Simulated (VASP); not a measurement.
# Fe (P6_3/mmc) in VASP: a series of runs, part 3 of 3

VASP 6.6.1. The steps go on from the part before.

### 6 Electric field gradients, PBE (volume scaled by 0.98)

INCAR

```
SYSTEM = Fe
  PREC = Accurate
  ENCUT = 520
  EDIFF = 1E-8
  ISMEAR = -1
  SIGMA = 0.08
  LREAL = .False.
  LASPH = .True.
  NELM = 80
  ALGO = Normal
  ISIF = 2
  LWAVE = .False.
  LCHARG = .False.
  GGA = PE
  LEFG = .True.
  NBANDS = 15
```

KPOINTS

```
Automatic mesh
0
Gamma
  17 17 10
  0 0 0
```

POSCAR

```
Fe
1.0
    2.4178204650      0.0000000000      0.0000000000
   -1.2089102325      2.0938939445      0.0000000000
    0.0000000000      0.0000000000      3.8161488980
Fe
2
Direct
    0.3333333333      0.6666666667      0.2500000000
    0.6666666667      0.3333333333      0.7500000000
```

Potentials or basis: VASP PAW PBE potentials, release 64 (Fe).

Launch:

```bash
cat potpaw_PBE.64/Fe/POTCAR > POTCAR
mpirun -np 1 vasp_std > vasp.out
```

OUTCAR:

```text
SYSTEM = Fe
   PREC = Accurate
   ENCUT = 520
   EDIFF = 1E-8
   ISMEAR = -1
   LREAL = .False.
   LASPH = .True.
   NELM = 80
   ISIF = 2
   GGA = PE

 ion  position               nearest neighbor table
   1  0.333  0.667  0.250-   2 2.36   2 2.36   2 2.36   2 2.36   2 2.36   2 2.36
   2  0.667  0.333  0.750-   1 2.36   1 2.36   1 2.36   1 2.36   1 2.36   1 2.36

  LATTYP: Found a hexagonal cell.
 ALAT       =     2.4178204650
 C/A-ratio  =     1.5783425417

  Lattice vectors:

 A1 = (   2.4178204650,   0.0000000000,   0.0000000000)
 A2 = (  -1.2089102325,   2.0938939445,   0.0000000000)
 A3 = (   0.0000000000,   0.0000000000,   3.8161488980)

Analysis of symmetry for initial positions (statically):
=====================================================================
 Subroutine PRICEL returns:
 Original cell was already a primitive cell.

 Routine SETGRP: Setting up the symmetry group for a
 hexagonal supercell.
[... 623 lines left out ...]
  volume of cell :       19.32
      direct lattice vectors                 reciprocal lattice vectors
     2.417820465  0.000000000  0.000000000     0.413595639  0.238789553  0.000000000
    -1.208910233  2.093893944  0.000000000     0.000000000  0.477579107  0.000000000
     0.000000000  0.000000000  3.816148898     0.000000000  0.000000000  0.262044283

 POSITION                                       TOTAL-FORCE (eV/Angst)
 -----------------------------------------------------------------------------------
     -0.00000      1.39593      0.95404         0.000000      0.000000      0.000000
      1.20891      0.69796      2.86211        -0.000000      0.000000      0.000000
 -----------------------------------------------------------------------------------
    total drift:                                0.000000     -0.000000     -0.000000

  FREE ENERGIE OF THE ION-ELECTRON SYSTEM (eV)
  ---------------------------------------------------
  free  energy   TOTEN  =       -16.2807090139 eV

  energy  without entropy=      -16.2287352008  energy(sigma->0) =      -16.25472211

 Electric field gradients (V/A^2)
---------------------------------------------------------------------
 ion       V_xx      V_yy      V_zz      V_xy      V_xz      V_yz
---------------------------------------------------------------------
   1       4.061     4.061    -8.122     0.001     0.000    -0.000
   2       4.061     4.061    -8.122     0.001    -0.000     0.000
---------------------------------------------------------------------

 Electric field gradients after diagonalization (V/A^2)
 (convention: |V_zz| > |V_xx| > |V_yy|)
----------------------------------------------------------------------
 ion       V_xx      V_yy      V_zz     asymmetry (V_yy - V_xx)/ V_zz
----------------------------------------------------------------------
   1       4.062     4.060    -8.122       0.000
   2       4.062     4.060    -8.122       0.000
----------------------------------------------------------------------

           NMR quadrupolar parameters

 Cq : quadrupolar parameter    Cq=e*Q*V_zz/h
 eta: asymmetry parameters     (V_yy - V_xx)/ V_zz
 Q  : nuclear electric quadrupole moment in mb (millibarn)
----------------------------------------------------------------------
 ion       Cq(MHz)       eta       Q (mb)
----------------------------------------------------------------------
   1      -0.020       0.000       1.000
   2      -0.020       0.000       1.000
----------------------------------------------------------------------
```

OSZICAR:

```text
N       E                     dE             d eps       ncg     rms          rms(c)
DAV:   1     0.773677872262E+02    0.77368E+02   -0.72785E+03  6076   0.146E+03
DAV:   2    -0.173122908028E+02   -0.94680E+02   -0.84583E+02  5947   0.248E+02
DAV:   3    -0.193453527245E+02   -0.20331E+01   -0.19644E+01  7123   0.526E+01
DAV:   4    -0.193575885424E+02   -0.12236E-01   -0.12234E-01  7158   0.348E+00
DAV:   5    -0.193577434582E+02   -0.15492E-03   -0.15491E-03  7270   0.390E-01    0.182E+01
DAV:   6    -0.164693411093E+02    0.28884E+01   -0.11101E+01  6654   0.725E+01    0.198E+00
DAV:   7    -0.163211655633E+02    0.14818E+00   -0.66518E-01  7158   0.161E+01    0.113E+00
DAV:   8    -0.162916255417E+02    0.29540E-01   -0.44514E-03  8953   0.102E+00    0.526E-01
DAV:   9    -0.162807389210E+02    0.10887E-01   -0.19391E-03  9006   0.513E-01    0.723E-02
DAV:  10    -0.162807152525E+02    0.23668E-04   -0.13658E-04  7814   0.207E-01    0.317E-02
DAV:  11    -0.162807073219E+02    0.79307E-05   -0.85022E-06  7842   0.655E-02    0.429E-03
DAV:  12    -0.162807084386E+02   -0.11167E-05   -0.46262E-07  6661   0.806E-03    0.197E-03
DAV:  13    -0.162807088779E+02   -0.43936E-06   -0.48716E-09  5357   0.992E-04    0.234E-04
DAV:  14    -0.162807090172E+02   -0.13929E-06   -0.14989E-09  3586   0.372E-04    0.528E-05
DAV:  15    -0.162807090139E+02    0.33867E-08   -0.24855E-10  3488   0.207E-04
   1 F= -.16280709E+02 E0= -.16254722E+02  d E =-.519738E-01
```

It took 33 s on 1 thread of Intel Xeon Platinum 8488C (Sapphire Rapids), shared host; peak memory 0.16 GiB.

Results:

| Quantity | Value |
| --- | --- |
| Free energy | -16.2807 eV |
| Pressure | 17.2 GPa |
| Band gap on the k mesh | zero (band 8 reaches 8.43 eV, above the bottom of band 9 at 6.47 eV) |

Levels at points of the mesh, in eV from the Fermi level:
| k point | band 5 | band 6 | band 7 | band 8 | band 9 | band 10 | band 11 | band 12 |
| --- | --- | --- | --- | --- | --- | --- | --- | --- |
| (0.00, 0.00, 0.00) | -1.64 | -1.28 | -1.28 | -0.92 | -0.92 | 0.58 | 0.76 | 0.76 |
| (0.00, 0.00, 0.50) | -1.92 | -1.92 | -1.92 | -1.92 | 0.35 | 0.35 | 0.35 | 0.35 |

Electric field gradients, principal values (V/Å²):
| atom | least | middle | greatest (by size) |
| --- | --- | --- | --- |
| 1 Fe | 4.060 | 4.062 | -8.122 |
| 2 Fe | 4.060 | 4.062 | -8.122 |

Caveat: without QUAD_EFG the Cq values of the log hold for a quadrupole moment of 1 mb, not for the nuclei; the run has no spin polarisation. Spin polarisation is off, so any magnetic state and its effect on volume and gap are missing.

### 7 Summary

```tsv
cell	gap on the mesh (eV)	pressure (GPa)
a = 2.384, b = 2.384, c = 3.764 Å, angles 90.0, 90.0, 120.0°, 2 atoms	none	33.9
a = 2.401, b = 2.401, c = 3.790 Å, angles 90.0, 90.0, 120.0°, 2 atoms	none	25.1
a = 2.418, b = 2.418, c = 3.816 Å, angles 90.0, 90.0, 120.0°, 2 atoms	none	17.2
```

Alike in all rows: task electric field gradients; level PBE; potentials or basis VASP PAW PBE potentials, release 64 (Fe); no spin polarisation; k mesh 17 × 17 × 10; cutoff (eV) 520; smearing fermi-dirac 0.08 eV.

Caveats: the run has no spin polarisation.

Total energies depend on the potentials used, so only differences within one code and one set of settings carry meaning.
